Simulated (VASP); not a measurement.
Write the native input for VASP 6.6.1 that does the following.

* Task: single point
* Functional: PBE
* Potentials or basis: VASP PAW PBE potentials, release 64 (Nb_sv)
* Cutoff: 520 eV
* k mesh: 15 × 15 × 15
* Occupations: fermi-dirac, width 0.05 eV
* Spin: collinear spin
* Starting moments: [1.0, 1.0] μB
* Dipole correction: no
* Further INCAR settings: ALGO = Normal; EDIFF = 1e-06; NBANDS = 24

The structure of Nb lies in POSCAR:

```
Nb
1.0
    0.0000000000      2.9141887553      2.9141887553
    2.9141887553      0.0000000000      2.9141887553
    2.9141887553      2.9141887553      0.0000000000
Nb
2
Direct
    0.1250000000      0.1250000000      0.1250000000
    0.8750000000      0.8750000000      0.8750000000
```

This isn't the form of Nb at room conditions, which is bcc.

The input as run:

INCAR

```
SYSTEM = Nb
PREC = Accurate
ENCUT = 520
EDIFF = 1E-6
ISMEAR = -1
SIGMA = 0.05
LREAL = .FALSE.
LASPH = .TRUE.
NELM = 150
ALGO = Normal
ISIF = 2
LWAVE = .FALSE.
LCHARG = .TRUE.
ISPIN = 2
MAGMOM = 1 1
LORBIT = 11
LMAXMIX = 4
GGA = PE
LELF = .TRUE.
LVHAR = .TRUE.
NBANDS = 24
```

KPOINTS

```
Automatic mesh
0
G
  15 15 15
  0 0 0
```

Potentials or basis: VASP PAW PBE potentials, release 64 (Nb_sv).

Launch:

```console
$ cat potpaw_PBE.64/Nb_sv/POTCAR > POTCAR
$ mpirun -np 1 vasp_std > vasp.out
```

Results of the run:

The pressure is 2.9 GPa and the band gap on the k mesh is zero (filled and empty bands overlap). The net moment is 0.00 μB per cell and the valence electrons inside the program's atomic spheres are Nb 11.02.

It took 5.4 min on 1 thread of Intel(R) Xeon(R) 6975P-C (Granite Rapids), with other jobs on the host, peak memory 0.33 GiB.
